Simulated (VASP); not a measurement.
TiO2, 6 atoms in the cell. The typed cell holds 6 atoms: a = 3.778 Å, b = 3.778 Å, c = 5.550 Å, α = 109.91°, β = 109.91°, γ = 90.00°.  This cell differs from its parent crystal: strain +0.0150 x Voigt [0, 0, 1, 0, 0, 0].

| Quantity | Value |
| --- | --- |
| Program | VASP 6.6.1 |
| Task | single point |
| Functional | r2SCAN |
| Potentials or basis | VASP PAW PBE potentials, release 64 (Ti_sv, O) |
| Cutoff | 520 eV |
| k mesh | 6 × 6 × 6 |
| Occupations | gaussian, width 0.05 eV |
| Spin | no spin polarisation |
| Dipole correction | no |
| Further INCAR settings | ALGO = Normal; EDIFF = 1e-07; NBANDS = 33 |

Potentials or basis: VASP PAW PBE potentials, release 64 (Ti_sv, O).

Launch:

```bash
$ cat potpaw_PBE.64/Ti_sv/POTCAR potpaw_PBE.64/O/POTCAR > POTCAR
$ cp INCAR.step1 INCAR
$ mpirun -np 1 vasp_std > vasp.out
$ cp INCAR.step2 INCAR
$ mpirun -np 1 vasp_std > vasp.out
```

Hardware: 1 thread of Intel Xeon 8259CL, on a shared host.

Q: Estimate the wall time of this run.

A: It took 15 min on 1 thread of Intel Xeon 8259CL, with other jobs on the host, peak memory 0.27 GiB. Counts: k points 68.
